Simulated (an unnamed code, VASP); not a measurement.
# Two plane-wave programs on BP

File INCAR:

```
SYSTEM = BP
PREC = Accurate
ENCUT = 500
EDIFF = 1E-6
ISMEAR = 0
SIGMA = 0.05
LREAL = .FALSE.
LASPH = .TRUE.
NELM = 120
ALGO = Normal
ISIF = 2
LWAVE = .FALSE.
LCHARG = .FALSE.
GGA = PS
NBANDS = 11
GGA_COMPAT = .FALSE.
```

Contents of KPOINTS:

```
Automatic mesh
0
G
  12 12 12
  0 0 0
```

Contents of POSCAR:

```
BP
1.0
    0.0000000000      2.2600546357      2.2600546357
    2.2600546357      0.0000000000      2.2600546357
    2.2600546357      2.2600546357      0.0000000000
B P
1 1
Direct
    0.0000000000      0.0000000000      0.0000000000
    0.7500000000      0.7500000000      0.7500000000
```

Input for the unnamed code:

```yaml
crystal:
  lattice:
    - [0.0, 2.2600546357, 2.2600546357]
    - [2.2600546357, 0.0, 2.2600546357]
    - [2.2600546357, 2.2600546357, 0.0]
  atoms:
    - { symbol: B, position: [0.0, 0.0, 0.0] }
    - { symbol: P, position: [0.75, 0.75, 0.75] }
basis:
  ecutwfc: 420
  ecutrho_ratio: 4
kpoints:
  mp_grid: { grid: [12, 12, 12] }
hamiltonian:
  xc: pbesol
scf:
  occupations: { method: gaussian, width: 0.05 }
  lower_state_search: full
  mixing: { algorithm: msr1, beta: 0.9, ndim: 4 }
output:
  forces: true
  stress: true
```

Alike in both runs: task single point; functional PBEsol; k mesh 12 × 12 × 12; occupations gaussian, width 0.05 eV; no spin polarisation.

|  | VASP | unnamed code |
| --- | --- | --- |
| version | VASP 6.6.1 | unnamed code |
| potentials or method | VASP PAW PBE potentials, release 64 (B, P) | scalar-relativistic, plane waves, PAW |
| plane-wave cutoff (eV) | 500 | 420 |
| valence electrons in the cell | 8 | 8 |

The unnamed code gave:

```
gap on the k mesh at the Fermi level (eV) : 1.11
pressure (GPa)                            : 0.0
```

**Question.** Estimate VASP's values.

**Answer.** gap on the k mesh at the Fermi level (eV): 1.11; pressure (GPa): 0.1.

VASP's potentials were made for PBE, not for PBEsol.

Cost of the runs:

- unnamed code: 16 s of wall time on 4 threads (processor not recorded), started by `dft run input.yaml --threads 4 --pin off --max-ram 4096MiB --backend cpu --events-out ev --progress --plain --runs-dir out`.

Each run was timed once on a shared host, so it is rough. A run may also have computed things that aren't shown. The unnamed code was a development build. These times show the scale of the cost.
